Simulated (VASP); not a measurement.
**Cu3N: single point with PBE**

Crystal: Cu3N.

```
Cu N
1.0
     3.82463    0.00000    0.00000
     0.00000    3.82463    0.00000
     0.00000    0.00000    3.82463
Cu N
3 1
Direct
  0.00000 0.00000 0.50000
  0.00000 0.50000 0.00000
  0.50000 0.00000 0.00000
  0.00000 0.00000 0.00000
```

```json
{
 "Program": "VASP 6.6.1",
 "Task": "single point",
 "Functional": "PBE",
 "Potentials or basis": "VASP PAW PBE potentials, release 64 (Cu, N)",
 "Cutoff": "600 eV",
 "k mesh": "5 × 5 × 5",
 "Occupations": "fermi-dirac, width 0.05 eV",
 "Spin": "no spin polarisation"
}
```

| Property | Result |
| --- | --- |
| Pressure | 0.9 GPa |
| Band gap on the k mesh | 1.32 eV (least direct gap 1.82 eV) |

Levels at points of the mesh, in eV from the valence-band top:
```csv
k point,band 16,band 17,band 18,band 19,band 20,band 21,band 22,band 23
"(0.00, 0.00, 0.00)",-1.45,-1.45,-1.45,-1.41,1.32,5.61,5.61,6.96
```

Run time: 31 s on 1 thread of Intel Xeon 8259CL, on a shared host, peak memory 0.17 GiB.

Caveat: an odd mesh through Γ misses points on the zone boundary, where band edges can lie.
